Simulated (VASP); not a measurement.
# Be (Fm-3m) in VASP: further runs

Be is run at these levels: PBEsol; tasks: single point, relaxation of cell and atoms.

All numbers are computed with VASP 6.6.1; they aren't measurements. Logs are shortened: lines on timing, memory, paths and dates and some standing lists are left out, and cuts for length are marked.

## (1) The cell of the first run

The structure is cubic, space group Fm-3m (No. 225). The conventional cell has a = 3.146 Å, b = 3.146 Å, c = 3.146 Å, α = 90.00°, β = 90.00°, γ = 90.00°. Be (site symmetry m-3m) has 12 Be at 2.22 Å within 2.9 Å.

This isn't the form of Be at room conditions, which is hcp.

## (2) Single point, PBEsol

INCAR

```
PREC = Accurate
ENCUT = 600
EDIFF = 1E-6
ISMEAR = 0
SIGMA = 0.02
LREAL = F
LASPH = T
NELM = 120
ALGO = Normal
ISIF = 2
LWAVE = F
LCHARG = T
GGA = PS
LELF = T
LVHAR = T
NBANDS = 7
GGA_COMPAT = F
```

KPOINTS

```
Automatic mesh
0
Gamma
  20 20 20
```

POSCAR

```
Be
1.0
    0.0000000000      1.5730619417      1.5730619417
    1.5730619417      0.0000000000      1.5730619417
    1.5730619417      1.5730619417      0.0000000000
Be
1
Direct
    0.5000000000      0.5000000000      0.5000000000
```

Potentials or basis: VASP PAW PBE potentials, release 64 (Be).

The run is started by

```console
$ cat potpaw_PBE.64/Be/POTCAR > POTCAR
$ mpirun -np 1 vasp_std > vasp.out
```

OUTCAR:

```text
PREC = Accurate
   ENCUT = 600
   EDIFF = 1E-6
   ISMEAR = 0
   LREAL = F
   LASPH = T
   NELM = 120
   ISIF = 2
   GGA = PS

 ion  position               nearest neighbor table
   1  0.500  0.500  0.500-

  LATTYP: Found a face centered cubic cell.
 ALAT       =     3.1461238834

  Lattice vectors:

 A1 = (   0.0000000000,   1.5730619417,   1.5730619417)
 A2 = (   1.5730619417,   0.0000000000,   1.5730619417)
 A3 = (   1.5730619417,   1.5730619417,   0.0000000000)

Analysis of symmetry for initial positions (statically):
=====================================================================
 Subroutine PRICEL returns:
 Original cell was already a primitive cell.

 Routine SETGRP: Setting up the symmetry group for a
 face centered cubic supercell.

 Subroutine GETGRP returns: Found 48 space group operations
 (whereof 48 operations were pure point group operations)
 out of a pool of 48 trial point group operations.

The static configuration has the point symmetry O_h .

Analysis of symmetry for dynamics (positions and initial velocities):
=====================================================================
 Subroutine PRICEL returns:
 Original cell was already a primitive cell.

 Routine SETGRP: Setting up the symmetry group for a
 face centered cubic supercell.

 Subroutine GETGRP returns: Found 48 space group operations
 (whereof 48 operations were pure point group operations)
 out of a pool of 48 trial point group operations.

The dynamic configuration has the point symmetry O_h .

 Subroutine INISYM returns: Found 48 space group operations
 (whereof 48 operations are pure point group operations),
 and found     1 'primitive' translations

----------------------------------------------------------------------------------------

                                     Primitive cell

  volume of cell :       7.7852

  direct lattice vectors                    reciprocal lattice vectors
     0.000000000  1.573061942  1.573061942    -0.317851438  0.317851438  0.317851438
     1.573061942  0.000000000  1.573061942     0.317851438 -0.317851438  0.317851438
     1.573061942  1.573061942  0.000000000     0.317851438  0.317851438 -0.317851438

  length of vectors
     2.224645532  2.224645532  2.224645532     0.550534840  0.550534840  0.550534840

  position of ions in fractional coordinates (direct lattice)
     0.500000000  0.500000000  0.500000000

  ion indices of the primitive-cell ions
   primitive index   ion index
                 1           1

----------------------------------------------------------------------------------------

 KPOINTS: Automatic mesh

Automatic generation of k-mesh.
 Grid dimensions read from file:
 generate k-points for:   20   20   20

 Generating k-lattice:

  Cartesian coordinates                     Fractional coordinates (reciprocal lattice)
    -0.015892572  0.015892572  0.015892572     0.050000000  0.000000000  0.000000000
     0.015892572 -0.015892572  0.015892572     0.000000000  0.050000000  0.000000000
     0.015892572  0.015892572 -0.015892572     0.000000000  0.000000000  0.050000000

  Length of vectors
     0.027526742  0.027526742  0.027526742

  Shift w.r.t. Gamma in fractional coordinates (k-lattice)
     0.000000000  0.000000000  0.000000000

 Subroutine IBZKPT returns following result:
 ===========================================

 Found    256 irreducible k-points:

 Following reciprocal coordinates:
            Coordinates               Weight
  0.000000  0.000000  0.000000      1.000000
  0.050000  0.000000  0.000000      8.000000
  0.100000  0.000000  0.000000      8.000000
  0.150000  0.000000  0.000000      8.000000
  0.200000  0.000000  0.000000      8.000000
  0.250000  0.000000  0.000000      8.000000
[... 16 lines left out ...]
 -0.400000  0.050000  0.000000     24.000000
 -0.350000  0.050000  0.000000     24.000000
 [... further k-points ...]
   k-points           NKPTS =    256   k-points in BZ     NKDIM =    256   number of bands    NBANDS=      7
   number of dos      NEDOS =    301   number of ions     NIONS =      1
   total plane-waves  NPLWV =   5832
   dimension x,y,z NGX =    18 NGY =   18 NGZ =   18
   dimension x,y,z NGXF=    36 NGYF=   36 NGZF=   36
   ions per type =               1
   NGX,Y,Z   is equivalent  to a cutoff of  13.45, 13.45, 13.45 a.u.
   NGXF,Y,Z  is equivalent  to a cutoff of  26.90, 26.90, 26.90 a.u.
 SYSTEM =  unknown system
   PREC   = accura    normal or accurate (medium, high low for compatibility)
   ISTART =      0    job   : 0-new  1-cont  2-samecut
   ICHARG =      2    charge: 1-file 2-atom 10-const
   ISPIN  =      1    spin polarized calculation?
   LNONCOLLINEAR =      F non collinear calculations
   LSORBIT =      F    spin-orbit coupling
   LASPH  =      T    aspherical Exc in radial PAW
   ENCUT  =  600.0 eV  44.10 Ry    6.64 a.u.   4.44  4.44  4.44*2*pi/ulx,y,z
   NELM   =    120;   NELMIN=  2; NELMDL= -5     # of ELM steps
   EDIFF  = 0.1E-05   stopping-criterion for ELM
   LREAL  =      F    real-space projection
   EDIFFG = 0.1E-04   stopping-criterion for IOM
   NSW    =      0    number of steps for IOM
   IBRION =     -1    ionic relax: 0-MD 1-quasi-New 2-CG
   NFREE  =      0    steps in history (QN), initial steepest desc. (CG)
   ISIF   =      2    stress and relaxation
   ISYM   =      2    0-nonsym 1-usesym 2-fastsym
   POTIM  = 0.5000    time-step for ionic-motion
   TEBEG  =    0.0;   TEEND  =   0.0 temperature during run
   PSTRESS=    0.0 pullay stress
   NELECT =       2.0000    total number of electrons
   NUPDOWN=      -1.0000    fix difference up-down
   EMIN   =  10.00;   EMAX   =-10.00  energy-range for DOS
   EFERMI =   0.00;   METHOD = LEGACY
   ISMEAR =     0;   SIGMA  =   0.02  broadening in eV -4-tet -1-fermi 0-gaus
   EFERMI_NEDOS =   21; number of points for ismear=-14 and -15
   IALGO  =     38    algorithm
   IMIX   =      4    mixing-type and parameters
     AMIX     =   0.40;   BMIX     =  1.00
     AMIX_MAG =   1.60;   BMIX_MAG =  1.00
  volume/ion in A,a.u.               =       7.79        52.54
  Fermi-wavevector in a.u.,A,eV,Ry     =   1.040708  1.966653 14.736112  1.083074
  Thomas-Fermi vector in A             =   2.175296
   LORBIT       =      0    0 simple, 1 ext, 2 COOP (PROOUT), +10 PAW based schemes
   GGA     = PS    functional components
   LHFCALC =     F    Hartree Fock is set to
   AEXX    =    0.0000 exact exchange contribution
   IVDW    =     0    specifies the selected vdW correction
   LEPSILON=     F    determine dielectric tensor
   LRPA    =     F    only Hartree local field effects (RPA)
 non-spin polarized calculation
 Gauss-broadening in eV      SIGMA  =   0.02
  energy-cutoff  :      600.00
  volume of cell :        7.79
 maximum number of plane-waves:       274
 NGX is ok and might be reduce to    18
   NGX =  9   NGY =  9   NGZ =  9

 number of electron       2.0000000 magnetization

 Free energy of the ion-electron system (eV)
  ---------------------------------------------------
  ext. energy  EPLUGINS =         0.00000000
  ---------------------------------------------------
  free energy    TOTEN  =        -3.91898851 eV

  energy without entropy =       -3.91896768  energy(sigma->0) =       -3.91897810

 E-fermi :   7.5794     XC(G=0): -10.6625

 val. band max:        7.5781552395   @ k =  -0.3500   0.3500   0.0000
 cond. band min:       7.7053671761   @ k =   0.5000   0.0000   0.0000
 fundamental gap:      0.1272119366
 Fermi energy:         7.5793775607

 k-point     1 :       0.0000    0.0000    0.0000
  band No.  band energies     occupation
      1      -4.2894      2.00000
      2      27.2640      0.00000
      3      27.2640      0.00000
      4      27.2640      0.00000
      5      36.9746      0.00000
      6      36.9746      0.00000
      7      36.9746      0.00000

 k-point     2 :       0.0500    0.0000    0.0000
  band No.  band energies     occupation
      1      -4.2064      2.00000
      2      26.5843      0.00000
      3      27.1183      0.00000
      4      27.1183      0.00000
      5      35.9341      0.00000
      6      37.2553      0.00000
      7      37.2553      0.00000

 k-point     3 :       0.1000    0.0000    0.0000
  band No.  band energies     occupation
      1      -3.9574      2.00000
      2      24.7484      0.00000
      3      26.7391      0.00000
      4      26.7391      0.00000
      5      35.2189      0.00000
      6      37.9743      0.00000
      7      37.9743      0.00000

 k-point     4 :       0.1500    0.0000    0.0000
  band No.  band energies     occupation
      1      -3.5426      2.00000
      2      22.2688      0.00000
      3      26.2451      0.00000
      4      26.2451      0.00000
      5      35.2486      0.00000
      6      38.7028      0.00000
      7      38.7028      0.00000

 k-point     5 :       0.2000    0.0000    0.0000
  band No.  band energies     occupation
      1      -2.9627      2.00000
      2      19.5790      0.00000
      3      25.7388      0.00000
      4      25.7388      0.00000
      5      35.7326      0.00000
      6      38.6321      0.00000
      7      38.6321      0.00000

 k-point     6 :       0.2500    0.0000    0.0000
  band No.  band energies     occupation
      1      -2.2211      2.00000
      2      16.9049      0.00000
      3      25.2832      0.00000
      4      25.2832      0.00000
      5      36.4098      0.00000
      6      37.6837      0.00000
      7      37.6837      0.00000

 k-point     7 :       0.3000    0.0000    0.0000
  band No.  band energies     occupation
      1      -1.3258      2.00000
      2      14.3593      0.00000
      3      24.9096      0.00000
      4      24.9096      0.00000
      5      36.5341      0.00000
      6      36.5341      0.00000
      7      36.8456      0.00000
[... 121 lines left out ...]
 k-point    20 :       0.4500    0.0500    0.0000
  band No.  band energies     occupation
      1       1.5958      2.00000
      2       8.8607      0.00000
      3      23.7402      0.00000
      4      24.3391      0.00000
      5      32.3414      0.00000
      6      35.1901      0.00000
      7      38.2001      0.00000

 k-point    21 :       0.5000    0.0500    0.0000
  band No.  band energies     occupation
      1       2.3231      2.00000
      2       7.8111      0.00000
      3      23.9165      0.00000
      4      24.0000      0.00000
      5      32.3090      0.00000
      6      34.6752      0.00000
      7      38.0643      0.00000

 k-point    22 :      -0.4500    0.0500    0.0000
  band No.  band energies     occupation
      1       2.1564      2.00000
      2       8.0414      0.00000
      3      23.7413      0.00000
      4      24.1920      0.00000
      5      32.5672      0.00000
      6      34.4586      0.00000
      7      38.1675      0.00000

 k-point    23 :      -0.4000    0.0500    0.0000
  band No.  band energies     occupation
      1       1.2519      2.00000
      2       9.3946      0.00000
      3      23.5860      0.00000
      4      24.5464      0.00000
      5      33.0931      0.00000
      6      34.5596      0.00000
      7      38.4897      0.00000

 k-point    24 :      -0.3500    0.0500    0.0000
  band No.  band energies     occupation
      1       0.1468      2.00000
      2      11.3273      0.00000
      3      23.5534      0.00000
      4      24.9609      0.00000
      5      33.8545      0.00000
      6      34.9853      0.00000
      7      38.8538      0.00000

 [... further k-points ...]

------------------------ aborting loop because EDIFF is reached ----------------------------------------

  FORCE on cell =-STRESS in cart. coord.  units (eV):
  Direction    XX          YY          ZZ          XY          YZ          ZX
  --------------------------------------------------------------------------------------
  -------------------------------------------------------------------------------------
  Total        0.0180430      0.0180430      0.0180430      0.0000000      0.0000000      0.0000000
  in kB        3.7132236      3.7132236      3.7132236      0.0000000      0.0000000      0.0000000
  external PRESSURE =       3.7132236 kB  Pullay stress =       0.0000000 kB

 VOLUME and BASIS-vectors are now :
 -----------------------------------------------------------------------------
  energy-cutoff  :      600.00
  volume of cell :        7.79
      direct lattice vectors                 reciprocal lattice vectors
     0.000000000  1.573061942  1.573061942    -0.317851438  0.317851438  0.317851438
     1.573061942  0.000000000  1.573061942     0.317851438 -0.317851438  0.317851438
     1.573061942  1.573061942  0.000000000     0.317851438  0.317851438 -0.317851438

 POSITION                                       TOTAL-FORCE (eV/Angst)
 -----------------------------------------------------------------------------------
      1.57306      1.57306      1.57306         0.000000     -0.000000      0.000000
 -----------------------------------------------------------------------------------
    total drift:                                0.000000      0.000000      0.000000

  FREE ENERGIE OF THE ION-ELECTRON SYSTEM (eV)
  ---------------------------------------------------
  free  energy   TOTEN  =        -3.9189885127 eV

  energy  without entropy=       -3.9189676824  energy(sigma->0) =       -3.91897810
```

It took 19 s on 1 thread of Intel Xeon 8259CL, shared host; peak memory 0.13 GiB.

What came out:

| Quantity | Value |
| --- | --- |
| Free energy | -3.9190 eV |
| Pressure | 0.4 GPa |
| Band gap on the k mesh | zero (bands 1 and 2 overlap by 1.02 eV) |

Caveat: the PAW data sets were made with another functional, which shifts forces and pressure a little.

## (3) Relaxation of cell and atoms, PBEsol

This run uses another cell than the first one, of 7.81 Å³/atom.

INCAR

```
ALGO     = Normal         # electronic algorithm
EDIFF    = 1E-7           # SCF threshold, eV
EDIFFG   = -0.01          # ionic threshold
ENCUT    = 600            # plane-wave cutoff, eV
GGA      = PS             # functional
GGA_COMPAT= F            
IBRION   = 2              # ionic algorithm
ISIF     = 3              # what is computed and relaxed
ISMEAR   = 0              # smearing method
LASPH    = T              # aspherical terms in the spheres
LCHARG   = F              # write CHGCAR
LREAL    = F              # projectors in reciprocal space
LWAVE    = F              # write WAVECAR
NELM     = 120            # most SCF steps
NELMIN   = 4            
NSW      = 100            # ionic steps
PREC     = Accurate       # precision mode
SIGMA    = 0.02           # smearing width, eV
```

KPOINTS

```
k-points
0
Gamma
  20 20 20
```

POSCAR

```
Be
1.0
    0.0000000000      1.5744537579      1.5744537579
    1.5744537579      0.0000000000      1.5744537579
    1.5744537579      1.5744537579      0.0000000000
Be
1
Direct
    0.5000000000      0.5000000000      0.5000000000
```

Potentials or basis: VASP PAW PBE potentials, release 64 (Be).

The run is started by

```console
$ cat potpaw_PBE.64/Be/POTCAR > POTCAR
$ mpirun -np 1 vasp_std > vasp.out
```

Run time: 14 s. Hardware: 1 thread of Intel Xeon 8259CL, shared host; peak memory 0.12 GiB.

It converged, with:

| Quantity | Value |
| --- | --- |
| Free energy | -3.9190 eV |
| Pressure after relaxing | 0.0 GPa |
| Band gap on the k mesh | zero (bands 1 and 2 overlap by 1.01 eV) |

Final structure:
```cif
data_structure
_symmetry_space_group_name_H-M 'P 1'
_symmetry_Int_Tables_number 1
_cell_length_a 2.2266
_cell_length_b 2.2266
_cell_length_c 2.2266
_cell_angle_alpha 60.000
_cell_angle_beta 60.000
_cell_angle_gamma 60.000
_cell_volume 7.81
loop_
_atom_site_label
_atom_site_type_symbol
_atom_site_fract_x
_atom_site_fract_y
_atom_site_fract_z
_atom_site_occupancy
Be1 Be 0.50000 0.50000 0.50000 1
```

Levels at points of the mesh, in eV from the Fermi level:
```tsv
k point	band 1	band 2	band 3	band 4	band 5
(0.00, 0.00, 0.00)	-11.85	19.64	19.64	19.64	29.35
(0.50, 0.00, 0.00)	-5.28	0.12	16.68	16.68	26.46
(0.50, 0.50, 0.00)	-2.64	3.94	9.64	9.64	15.32
```

Caveat: the PAW data sets were made with another functional, which shifts forces and pressure a little.

## (4) Relaxation of cell and atoms, PBEsol

INCAR

```
SYSTEM = Be
PREC = Accurate ; ENCUT = 600
EDIFF = 1E-7 ; ISMEAR = 0
SIGMA = 0.02 ; LREAL = .FALSE.
LASPH = .TRUE. ; NELM = 120
ALGO = Normal ; ISIF = 3
LWAVE = .FALSE. ; LCHARG = .FALSE.
GGA = PS ; IBRION = 2
NSW = 100 ; EDIFFG = -0.01
GGA_COMPAT = .FALSE. ; NELMIN = 4
```

KPOINTS

```
Automatic mesh
0
G
  14 14 14
  0 0 0
```

POSCAR

```
Be
1.0
    0.0000000000      1.5721654435      1.5721654435
    1.5721654435      0.0000000000      1.5721654435
    1.5721654435      1.5721654435      0.0000000000
Be
1
Direct
    0.0000000000      0.0000000000      0.0000000000
```

The run is started by

```console
$ cat potpaw_PBE.64/Be/POTCAR > POTCAR
$ mpirun -np 1 vasp_std > vasp.out
```

It took 8 s on 1 thread of Intel Xeon 8481C, shared host; peak memory 0.12 GiB.

Results (log left out):

```yaml
Free_energy: -3.9148 eV
Relaxed_volume: 7.80 Å³/atom
Relaxed_cell: a = 2.226 Å, b = 2.226 Å, c = 2.226 Å, α = 60.00°, β = 60.00°, γ = 60.00°
Space_group_after_relaxing_to_0.1_Å: Fm-3m (No. 225)
Energy_gained_by_relaxing: 0.1 meV/atom
Ionic_steps: 2
Pressure_after_relaxing: 0.1 GPa
Band_gap_on_the_k_mesh: zero (bands 1 and 2 overlap by 0.29 eV)
```

Final structure:
```yaml
crystal:
  lattice:
    - [0.00000, 1.57436, 1.57436]
    - [1.57436, 0.00000, 1.57436]
    - [1.57436, 1.57436, 0.00000]
  atoms:
    - { symbol: Be, position: [0.00000, 0.00000, 0.00000] }
```

Levels at points of the mesh, in eV from the Fermi level:
| k point | band 1 | band 2 | band 3 | band 4 |
| --- | --- | --- | --- | --- |
| (0.00, 0.00, 0.00) | -11.83 | 19.67 | 19.67 | 19.67 |
| (0.50, 0.00, 0.00) | -5.26 | 0.14 | 16.70 | 16.70 |
| (0.50, 0.50, 0.00) | -2.62 | 3.97 | 9.67 | 9.67 |

Caveat: the PAW data sets were made with another functional, which shifts forces and pressure a little.

(Part 1 of 2 ends here.)

The gap in the log of VASP goes by the Fermi energy; the results here count the filled bands.